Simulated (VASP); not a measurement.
# TiCuCl2 (P-3m1) in VASP: a series of runs

Runs on TiCuCl2. Level: PBE. Tasks: single point, relaxation of cell and atoms.

Everything below comes from runs of VASP 6.6.1. Logs are shortened: lines on timing, memory, paths and dates and some standing lists are left out, and cuts for length are marked.

## Step 1: The cell of the first run

The structure is trigonal, space group P-3m1 (No. 164). Conventional cell: a = 3.561 Å, b = 3.561 Å, c = 5.566 Å, α = 90.00°, β = 90.00°, γ = 120.00°. Ti (site symmetry -3m) has 6 Cl at 2.53 Å and 2 Cu at 2.78 Å within 3.3 Å. Within 3.2 Å of Cu (site symmetry -3m) lie 6 Cl at 2.44 Å and 2 Ti at 2.78 Å. Within 3.2 Å of Cl (site symmetry 3m) lie 3 Cu at 2.44 Å and 3 Ti at 2.53 Å.

## Step 2: Single point, PBE, collinear spin

File INCAR:

```
PREC = Accurate
ENCUT = 600
EDIFF = 1E-6
ISMEAR = 0
SIGMA = 0.1
LREAL = False
LASPH = True
NELM = 200
ALGO = Normal
ISIF = 2
LWAVE = False
LCHARG = False
ISPIN = 2
MAGMOM = 1 1 0 0
LORBIT = 11
LMAXMIX = 4
GGA = PE
NBANDS = 30
GGA_COMPAT = False
```

File KPOINTS:

```
Automatic mesh
0
Gamma
  6 6 4
```

File POSCAR:

```
TiCuCl2
1.0
    3.5610019200      0.0000000000      0.0000000000
   -1.7805009600      3.0839181200      0.0000000000
    0.0000000000      0.0000000000      5.5655706100
Ti Cu Cl
1 1 2
Direct
    0.0000000000      0.0000000000      0.0000000000
    0.0000000000      0.0000000000      0.5000000000
    0.6666666700      0.3333333300      0.2638992700
    0.3333333300      0.6666666700      0.7361007300
```

Potentials or basis: VASP PAW PBE potentials, release 64 (Ti_sv, Cu, Cl).

Command:

```console
$ cat potpaw_PBE.64/Ti_sv/POTCAR potpaw_PBE.64/Cu/POTCAR potpaw_PBE.64/Cl/POTCAR > POTCAR
$ mpirun -np 1 vasp_std > vasp.out
```

OUTCAR:

```text
PREC = Accurate
   ENCUT = 600
   EDIFF = 1E-6
   ISMEAR = 0
   LREAL = False
   LASPH = True
   NELM = 200
   ISIF = 2
   ISPIN = 2
   LORBIT = 11
   GGA = PE

 ion  position               nearest neighbor table
   1  0.000  0.000  0.000-   3 2.53   4 2.53   4 2.53   3 2.53   3 2.53   4 2.53   2 2.78   2 2.78

   2  0.000  0.000  0.500-   3 2.44   4 2.44   4 2.44   3 2.44   3 2.44   4 2.44   1 2.78   1 2.78

   3  0.667  0.333  0.264-   2 2.44   2 2.44   2 2.44   1 2.53   1 2.53   1 2.53
   4  0.333  0.667  0.736-   2 2.44   2 2.44   2 2.44   1 2.53   1 2.53   1 2.53

  LATTYP: Found a hexagonal cell.
 ALAT       =     3.5610019200
 C/A-ratio  =     1.5629226648

  Lattice vectors:

 A1 = (   3.5610019200,   0.0000000000,   0.0000000000)
 A2 = (  -1.7805009600,   3.0839181200,   0.0000000000)
 A3 = (   0.0000000000,   0.0000000000,   5.5655706100)

Analysis of symmetry for initial positions (statically):
=====================================================================
 Subroutine PRICEL returns:
 Original cell was already a primitive cell.

 Routine SETGRP: Setting up the symmetry group for a
 hexagonal supercell.

 Subroutine GETGRP returns: Found 12 space group operations
 (whereof 12 operations were pure point group operations)
 out of a pool of 24 trial point group operations.

The static configuration has the point symmetry D_3d.

Analysis of symmetry for dynamics (positions and initial velocities):
=====================================================================
 Subroutine PRICEL returns:
 Original cell was already a primitive cell.

 Routine SETGRP: Setting up the symmetry group for a
 hexagonal supercell.

 Subroutine GETGRP returns: Found 12 space group operations
 (whereof 12 operations were pure point group operations)
 out of a pool of 24 trial point group operations.

The dynamic configuration has the point symmetry D_3d.

Analysis of structural, dynamic, and magnetic symmetry:
=====================================================================
 Subroutine PRICEL returns:
 Original cell was already a primitive cell.

 Routine SETGRP: Setting up the symmetry group for a
 hexagonal supercell.

 Subroutine GETGRP returns: Found 12 space group operations
 (whereof 12 operations were pure point group operations)
 out of a pool of 24 trial point group operations.

The overall configuration has the point symmetry D_3d.

 Subroutine INISYM returns: Found 12 space group operations
 (whereof 12 operations are pure point group operations),
 and found     1 'primitive' translations

----------------------------------------------------------------------------------------

                                     Primitive cell

  volume of cell :      61.1202

  direct lattice vectors                    reciprocal lattice vectors
     3.561001920  0.000000000  0.000000000     0.280819843  0.162131412  0.000000000
    -1.780500960  3.083918120  0.000000000     0.000000000  0.324262824  0.000000000
     0.000000000  0.000000000  5.565570610     0.000000000  0.000000000  0.179676096

  length of vectors
     3.561001920  3.561001915  5.565570610     0.324262824  0.324262824  0.179676096

  position of ions in fractional coordinates (direct lattice)
     0.000000000  0.000000000  0.000000000
     0.000000000  0.000000000  0.500000000
     0.666666670  0.333333330  0.263899270
     0.333333330  0.666666670  0.736100730

  ion indices of the primitive-cell ions
   primitive index   ion index
                 1           1
                 2           2
                 3           3
                 4           4

----------------------------------------------------------------------------------------

 KPOINTS: Automatic mesh

Automatic generation of k-mesh.
 Grid dimensions read from file:
 generate k-points for:    6    6    4

 Generating k-lattice:

  Cartesian coordinates                     Fractional coordinates (reciprocal lattice)
     0.046803307  0.027021902  0.000000000     0.166666667 -0.000000000  0.000000000
     0.000000000  0.054043804  0.000000000     0.000000000  0.166666667  0.000000000
     0.000000000  0.000000000  0.044919024     0.000000000  0.000000000  0.250000000

  Length of vectors
     0.054043804  0.054043804  0.044919024

  Shift w.r.t. Gamma in fractional coordinates (k-lattice)
     0.000000000  0.000000000  0.000000000

 Subroutine IBZKPT returns following result:
 ===========================================

 Found     24 irreducible k-points:

 Following reciprocal coordinates:
            Coordinates               Weight
  0.000000  0.000000  0.000000      1.000000
  0.166667  0.000000  0.000000      6.000000
  0.333333  0.000000  0.000000      6.000000
  0.500000  0.000000  0.000000      3.000000
  0.166667  0.166667  0.000000      6.000000
  0.333333  0.166667  0.000000     12.000000
[... 16 lines left out ...]
  0.333333  0.166667  0.500000     12.000000
  0.333333  0.333333  0.500000      2.000000
[... 76 lines left out ...]
  band No.  band energies     occupation
      1     -48.0298      1.00000
      2     -24.3842      1.00000
      3     -24.3842      1.00000
      4     -24.3424      1.00000
      5     -10.3114      1.00000
      6      -9.1653      1.00000
[... 22 lines left out ...]
     29      19.1533      0.00000
     30      19.1781      0.00000

 k-point     2 :       0.1667    0.0000    0.0000
  band No.  band energies     occupation
      1     -48.0279      1.00000
      2     -24.4089      1.00000
      3     -24.3896      1.00000
      4     -24.3364      1.00000
      5     -10.1182      1.00000
      6      -9.1535      1.00000
[... 22 lines left out ...]
     29      17.4991      0.00000
     30      17.7819      0.00000

 k-point     3 :       0.3333    0.0000    0.0000
  band No.  band energies     occupation
      1     -48.0242      1.00000
      2     -24.4579      1.00000
      3     -24.4003      1.00000
      4     -24.3244      1.00000
      5      -9.6694      1.00000
      6      -9.1543      1.00000
[... 659 lines left out ...]
      6      -9.1993      1.00000
[... 22 lines left out ...]
     29      17.3971      0.00000
     30      17.4407      0.00000

 k-point    24 :       0.3333    0.3333    0.5000
  band No.  band energies     occupation
      1     -48.0213      1.00000
      2     -24.4513      1.00000
      3     -24.4513      1.00000
      4     -24.3168      1.00000
      5      -9.2191      1.00000
      6      -9.2191      1.00000
[... 22 lines left out ...]
     29      17.1064      0.00000
     30      17.2584      0.00000
 Fermi energy:         9.6694681414

 spin component 2

 k-point     1 :       0.0000    0.0000    0.0000
  band No.  band energies     occupation
      1     -47.6547      1.00000
      2     -24.0321      1.00000
      3     -23.9777      1.00000
      4     -23.9777      1.00000
      5     -10.2957      1.00000
      6      -9.1553      1.00000
[... 22 lines left out ...]
     29      19.2325      0.00000
     30      19.4054      0.00000

 k-point     2 :       0.1667    0.0000    0.0000
  band No.  band energies     occupation
      1     -47.6528      1.00000
      2     -24.0260      1.00000
      3     -24.0029      1.00000
      4     -23.9831      1.00000
      5     -10.1031      1.00000
      6      -9.1439      1.00000
[... 22 lines left out ...]
     29      17.6093      0.00000
     30      17.9019      0.00000

 k-point     3 :       0.3333    0.0000    0.0000
  band No.  band energies     occupation
      1     -47.6491      1.00000
      2     -24.0532      1.00000
      3     -24.0132      1.00000
      4     -23.9940      1.00000
      5      -9.6563      1.00000
      6      -9.1452      1.00000
[... 682 lines left out ...]
     29      17.4732      0.00000
     30      17.5463      0.00000

 k-point    24 :       0.3333    0.3333    0.5000
  band No.  band energies     occupation
      1     -47.6462      1.00000
      2     -24.0462      1.00000
      3     -24.0462      1.00000
      4     -24.0055      1.00000
      5      -9.2093      1.00000
      6      -9.2093      1.00000
[... 22 lines left out ...]
     29      17.1784      0.00000
     30      17.3639      0.00000

------------------------ aborting loop because EDIFF is reached ----------------------------------------

  FORCE on cell =-STRESS in cart. coord.  units (eV):
  Direction    XX          YY          ZZ          XY          YZ          ZX
  --------------------------------------------------------------------------------------
  -------------------------------------------------------------------------------------
  Total        2.9202663      2.9202663      3.7746869      0.0000000     -0.0000000      0.0000000
  in kB       76.5505459     76.5505456     98.9479435      0.0000000     -0.0000000      0.0000000
  external PRESSURE =      84.0163450 kB  Pullay stress =       0.0000000 kB

 VOLUME and BASIS-vectors are now :
 -----------------------------------------------------------------------------
  energy-cutoff  :      600.00
  volume of cell :       61.12
      direct lattice vectors                 reciprocal lattice vectors
     3.561001920  0.000000000  0.000000000     0.280819843  0.162131412  0.000000000
    -1.780500960  3.083918120  0.000000000     0.000000000  0.324262824  0.000000000
     0.000000000  0.000000000  5.565570610     0.000000000  0.000000000  0.179676096

 POSITION                                       TOTAL-FORCE (eV/Angst)
 -----------------------------------------------------------------------------------
      0.00000      0.00000      0.00000        -0.000000      0.000000      0.000000
      0.00000      0.00000      2.78279        -0.000000      0.000000      0.000000
      1.78050      1.02797      1.46875         0.000000      0.000000     -0.645826
     -0.00000      2.05595      4.09682        -0.000000     -0.000000      0.645826
 -----------------------------------------------------------------------------------
    total drift:                                0.000000     -0.000000      0.000000

  FREE ENERGIE OF THE ION-ELECTRON SYSTEM (eV)
  ---------------------------------------------------
  free  energy   TOTEN  =       -16.0081705545 eV

  energy  without entropy=      -15.9937731108  energy(sigma->0) =      -16.00097183

 total charge

# of ion       s       p       d       tot
------------------------------------------
    1        2.107   6.055   2.150  10.312
    2        0.350   0.278   9.368   9.995
    3        1.597   3.506   0.000   5.103
    4        1.597   3.506   0.000   5.103
--------------------------------------------------
tot          5.651  13.344  11.518  30.513

 magnetization (x)

# of ion       s       p       d       tot
------------------------------------------
    1        0.002   0.003   0.389   0.394
    2       -0.001   0.003   0.003   0.005
    3        0.000   0.001   0.000   0.001
    4        0.000   0.001   0.000   0.001
--------------------------------------------------
tot          0.002   0.008   0.392   0.402
```

It took 1.7 min on 1 thread of AMD EPYC 9755, shared host; peak memory 0.23 GiB.

What came out:

```yaml
Free_energy: -16.0082 eV
Pressure: 8.4 GPa
Largest_force: 0.646 eV/Å
Net_moment: 0.51 μB per cell
Site_moments: Ti +0.39; Cu +0.01; Cl +0.00 μB
Valence_electrons_inside_the_program's_atomic_spheres: Ti 10.31; Cu 9.99; Cl 5.10
```

Forces on the atoms (eV/Å):
```
Ti   0.000  0.000  0.000
Cu   0.000  0.000  0.000
Cl   0.000  0.000 -0.646
Cl   0.000  0.000  0.646
```

Caveat: the cell stands under pressure; a moment this small can come from the mesh or the smearing; a cell with one magnetic atom can't hold antiferromagnetic order, which such compounds often take; semilocal functionals often make such compounds metallic where correlation or magnetic order opens a gap, which also shifts bond lengths. With open d or f shells a metallic result of PBE can be an artefact of self-interaction; +U or a hybrid may open a gap.

## Step 3: Single point, PBE, collinear spin

This run uses another cell than the first one, of 20.03 Å³/atom.

File INCAR:

```
  ALGO = Normal
  EDIFF = 1E-6
  ENCUT = 600
  GGA = PE
  GGA_COMPAT = False
  ISIF = 2
  ISMEAR = 0
  ISPIN = 2
  LASPH = True
  LCHARG = True
  LELF = True
  LMAXMIX = 4
  LORBIT = 11
  LREAL = False
  LVHAR = True
  LWAVE = False
  MAGMOM = 1 1 0 0
  NBANDS = 30
  NELM = 200
  PREC = Accurate
  SIGMA = 0.1
```

File KPOINTS:

```
k-points
0
Gamma
  6 6 4
```

File POSCAR:

```
TiCuCl2
1.0
    4.1378177886      0.0000000000      0.0000000000
   -2.0689088943      3.5834553212      0.0000000000
    0.0000000000      0.0000000000      5.4032896335
Ti Cu Cl
1 1 2
Direct
    0.0000000000      0.0000000000      0.0000000000
    0.0000000000      0.0000000000      0.5000000000
    0.6666666667      0.3333333333      0.1992163970
    0.3333333333      0.6666666667      0.8007836030
```

Potentials or basis: VASP PAW PBE potentials, release 64 (Ti_sv, Cu, Cl).

Command:

```console
$ cat potpaw_PBE.64/Ti_sv/POTCAR potpaw_PBE.64/Cu/POTCAR potpaw_PBE.64/Cl/POTCAR > POTCAR
$ mpirun -np 1 vasp_std > vasp.out
```

Wall time 4.3 min (1 thread of AMD EPYC 9755, shared host); peak memory 0.31 GiB.

Results (log left out):

```yaml
Free_energy: -16.5463 eV
Pressure: 0.0 GPa
Largest_force: 0.007 eV/Å
Net_moment: 1.46 μB per cell
Site_moments: Ti +1.23; Cu -0.02; Cl -0.03 μB
Valence_electrons_inside_the_program's_atomic_spheres: Ti 10.14; Cu 9.86; Cl 5.10
```

Forces in eV/Å, atoms in the order of the input:
```
Ti   0.000  0.000  0.000
Cu   0.000  0.000  0.000
Cl   0.000  0.000  0.007
Cl   0.000  0.000 -0.007
```

Levels at points of the mesh, in eV from the Fermi level:
Spin up:
| k point | band 17 | band 18 | band 19 | band 20 | band 21 | band 22 |
| --- | --- | --- | --- | --- | --- | --- |
| (0.00, 0.00, 0.00) | -1.78 | -1.03 | -0.04 | -0.04 | 1.55 | 1.81 |
| (0.50, 0.00, 0.00) | -1.63 | -0.61 | -0.08 | 0.09 | 1.36 | 1.70 |
| (0.00, 0.00, 0.50) | -1.58 | -0.56 | -0.52 | -0.52 | 0.63 | 1.85 |
| (0.50, 0.00, 0.50) | -1.58 | -0.52 | -0.17 | -0.05 | 0.47 | 1.15 |
Spin down:
```tsv
k point	band 15	band 16	band 17	band 18	band 19	band 20	band 21	band 22
(0.00, 0.00, 0.00)	-2.09	-1.78	-1.78	-0.91	1.26	1.26	2.41	2.41
(0.50, 0.00, 0.00)	-1.83	-1.68	-1.65	-0.25	1.18	1.55	1.97	2.38
(0.00, 0.00, 0.50)	-1.98	-1.60	-1.60	0.27	0.69	0.81	0.81	2.46
(0.50, 0.00, 0.50)	-1.83	-1.72	-1.60	0.44	0.51	1.11	1.39	1.81
```

Caveat: a cell with one magnetic atom can't hold antiferromagnetic order, which such compounds often take; semilocal functionals often make such compounds metallic where correlation or magnetic order opens a gap, which also shifts bond lengths.

## Step 4: Relaxation of cell and atoms, PBE, collinear spin

File INCAR:

```
SYSTEM = TiCuCl2
ALGO = Normal ; EDIFF = 1E-7
EDIFFG = -0.04 ; ENCUT = 600
GGA = PE ; GGA_COMPAT = .False.
IBRION = 2 ; ISIF = 3
ISMEAR = 0 ; ISPIN = 2
LASPH = .True. ; LCHARG = .False.
LMAXMIX = 4 ; LORBIT = 11
LREAL = .False. ; LWAVE = .False.
MAGMOM = 1 1 0 0 ; NELM = 200
NELMIN = 4 ; NSW = 90
PREC = Accurate ; SIGMA = 0.1
```

File KPOINTS:

```
k-points
0
Gamma
  6 6 4
  0 0 0
```

File POSCAR:

```
TiCuCl2
1.0
    3.5610019200      0.0000000000      0.0000000000
   -1.7805009600      3.0839181200      0.0000000000
    0.0000000000      0.0000000000      5.5655706100
Ti Cu Cl
1 1 2
Direct
    0.0000000000      0.0000000000      0.0000000000
    0.0000000000      0.0000000000      0.5000000000
    0.6666666700      0.3333333300      0.2638992700
    0.3333333300      0.6666666700      0.7361007300
```

Command:

```console
$ cat potpaw_PBE.64/Ti_sv/POTCAR potpaw_PBE.64/Cu/POTCAR potpaw_PBE.64/Cl/POTCAR > POTCAR
$ mpirun -np 1 vasp_std > vasp.out
```

Wall time 40 min (1 thread of AMD EPYC 9755, shared host); peak memory 0.25 GiB.

It converged, with:

* Free energy: -16.5341 eV
* Relaxed volume: 20.03 Å³/atom
* Relaxed cell: a = 4.148 Å, b = 4.148 Å, c = 5.377 Å, α = 90.00°, β = 90.00°, γ = 120.00°
* Space group after relaxing (to 0.1 Å): P-3m1 (No. 164)
* Energy gained by relaxing: 131.5 meV/atom
* Ionic steps: 21
* Pressure after relaxing: 0.0 GPa
* Largest force after relaxing: 0.014 eV/Å
* Net moment: 1.44 μB per cell
* Site moments: Ti +1.22; Cu -0.03; Cl -0.03 μB
* Valence electrons inside the program's atomic spheres: Ti 10.14; Cu 9.86; Cl 5.10

Forces on the atoms (eV/Å):
```
Ti   0.000  0.000  0.000
Cu   0.000  0.000  0.000
Cl   0.000  0.000  0.014
Cl   0.000  0.000 -0.014
```

Stress tensor (GPa, compression positive):
```
-0.16  0.00  0.00
 0.00 -0.16  0.00
 0.00  0.00  0.28
```

Step by step:
```tsv
step	energy change (eV)	largest force (eV/Å)	pressure (GPa)	volume (Å³)
1	0.0000	0.6449	8.40	61.12
2	-0.2199	0.5839	0.86	68.48
3	-0.2308	0.5925	-0.33	70.25
4	-0.2316	0.5941	-0.65	70.79
5	-0.2701	0.5277	-0.33	70.76
6	-0.3465	0.1796	1.47	70.69
7	-0.2269	0.8508	7.69	70.53
8	-0.3554	0.0108	2.40	70.66
9	-0.3814	0.0010	1.89	72.23
10	-0.4483	0.0049	0.91	77.05
11	-0.4228	0.1139	-2.01	87.23
12	-0.4674	0.0526	-0.30	81.00
13	-0.4802	0.0741	-0.35	81.21
14	-0.5099	0.1000	-0.47	81.70
15	-0.4734	0.1116	-0.28	82.09
16	-0.5172	0.0922	-0.53	81.85
17	-0.5185	0.0939	-0.53	81.92
18	-0.5215	0.1371	0.50	80.01
19	-0.5219	0.1264	0.24	80.48
20	-0.5252	0.0612	0.08	80.27
21	-0.5259	0.0139	-0.02	80.11
```

Final structure:
```
CELL_PARAMETERS angstrom
4.14782 0.00000 0.00000
-2.07391 3.59212 0.00000
0.00000 0.00000 5.37703
ATOMIC_POSITIONS crystal
Ti 0.00000 0.00000 0.00000
Cu 0.00000 0.00000 0.50000
Cl 0.66667 0.33333 0.19842
Cl 0.33333 0.66667 0.80158
```

Levels at points of the mesh, in eV from the Fermi level:
Spin up:
```tsv
k point	band 15	band 16	band 17	band 18	band 19	band 20	band 21	band 22	band 23
(0.00, 0.00, 0.00)	-2.19	-1.78	-1.78	-1.04	-0.03	-0.03	1.57	1.81	1.81
(0.50, 0.00, 0.00)	-1.85	-1.68	-1.64	-0.61	-0.07	0.09	1.34	1.70	3.10
(0.00, 0.00, 0.50)	-1.98	-1.59	-1.59	-0.57	-0.52	-0.52	0.64	1.86	1.86
(0.50, 0.00, 0.50)	-1.83	-1.71	-1.59	-0.52	-0.17	-0.06	0.46	1.13	1.60
```
Spin down:
```csv
k point,band 14,band 15,band 16,band 17,band 18,band 19,band 20,band 21,band 22,band 23
"(0.00, 0.00, 0.00)",-2.11,-2.11,-1.78,-1.78,-0.91,1.26,1.26,2.42,2.42,2.50
"(0.50, 0.00, 0.00)",-2.00,-1.84,-1.69,-1.65,-0.27,1.18,1.54,1.95,2.37,3.08
"(0.00, 0.00, 0.50)",-1.99,-1.99,-1.61,-1.61,0.26,0.69,0.79,0.79,2.47,2.47
"(0.50, 0.00, 0.50)",-1.89,-1.84,-1.73,-1.61,0.44,0.50,1.09,1.37,1.80,2.30
```

Caveat: the volume moved by over 15 % at a fixed basis, so the end points are rough; a cell with one magnetic atom can't hold antiferromagnetic order, which such compounds often take; semilocal functionals often make such compounds metallic where correlation or magnetic order opens a gap, which also shifts bond lengths. With open d or f shells a metallic result of PBE can be an artefact of self-interaction; +U or a hybrid may open a gap.

## Step 5: Summary

| task | cell | gap on the mesh (eV) | pressure (GPa) | moment (μB) | largest force (eV/Å) |
| --- | --- | --- | --- | --- | --- |
| single point | a = 3.561, b = 3.561, c = 5.566 Å, angles 90.0, 90.0, 120.0°, 4 atoms, atomic positions A | none | 8.4 | 0.51 | 0.65 |
| single point | a = 4.138, b = 4.138, c = 5.403 Å, angles 90.0, 90.0, 120.0°, 4 atoms, atomic positions B | none | 0.0 | 1.46 | 0.01 |
| relaxation of cell and atoms | relaxed from a = 3.561, b = 3.561, c = 5.566 Å, angles 90.0, 90.0, 120.0°, 4 atoms, atomic positions A | none | 0.0 | 1.44 | 0.01 |

Alike in all rows: level PBE; potentials or basis VASP PAW PBE potentials, release 64 (Ti_sv, Cu, Cl); spin collinear; k mesh 6 × 6 × 4; cutoff (eV) 600; smearing gaussian 0.1 eV.

Caveats: a cell with one magnetic atom can't hold antiferromagnetic order, which such compounds often take; semilocal functionals often make such compounds metallic where correlation or magnetic order opens a gap, which also shifts bond lengths; the cell stands under pressure (at least some runs); a moment this small can come from the mesh or the smearing (at least some runs); the volume moved by over 15 % at a fixed basis, so the end points are rough (at least some runs).

Total energies depend on the potentials used, so only differences within one code and one set of settings carry meaning.
